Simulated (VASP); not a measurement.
Here is a VASP 6.6.1 calculation.

INCAR

```
SYSTEM = WS2
ALGO = Normal
EDIFF = 1E-6
ENCUT = 520
GGA = RP
ISIF = 2
ISMEAR = -1
LASPH = .True.
LCHARG = .False.
LREAL = .False.
LWAVE = .False.
NBANDS = 35
NELM = 100
PREC = Accurate
SIGMA = 0.05
```

KPOINTS

```
k-points
0
Gamma
  10 10 3
  0 0 0
```

File POSCAR:

```
WS2
1.0
    3.1370217585      0.0000000000      0.0000000000
   -1.5685108793      2.7167405351      0.0000000000
    0.0000000000      0.0000000000     12.3310603717
W S
2 4
Direct
    0.6666666667      0.3333333333      0.7500000000
    0.3333333333      0.6666666667      0.2500000000
    0.6666666667      0.3333333333      0.3750000000
    0.3333333333      0.6666666667      0.8750000000
    0.6666666667      0.3333333333      0.1250000000
    0.3333333333      0.6666666667      0.6250000000
```

Potentials or basis: VASP PAW PBE potentials, release 64 (W_sv, S).

Run with:

```bash
$ cat potpaw_PBE.64/W_sv/POTCAR potpaw_PBE.64/S/POTCAR > POTCAR
$ mpirun -np 1 vasp_std > vasp.out
```

Task: Estimate the band gap on the k mesh.

Result: 1.15 eV (least direct gap 2.20 eV).

Task: Estimate the pressure.

Result: 12.3 GPa.

Task: Predict the largest force.

Result: 0.965 eV/Å.

Forces in eV/Å, atoms in the order of the input:
```
W    0.000  0.000  0.000
W    0.000  0.000  0.000
S    0.000  0.000  0.965
S    0.000  0.000  0.965
S    0.000  0.000 -0.965
S    0.000  0.000 -0.965
```

Caveat: the cell stands under pressure; the PAW data sets were made with another functional, which shifts forces and pressure a little; spin-orbit coupling is left out, which moves the levels of the heavy elements; this functional lacks dispersion, which binds layers or chains, so the pressure and a relaxed spacing across them are unreliable. A k mesh can miss the band edges.

Timing: the RPBE single point behind this (6 atoms in its input) took 71 s of wall time on one MPI rank of Intel Xeon Platinum 8259CL (Skylake/Cascade Lake). The host was shared with other jobs.
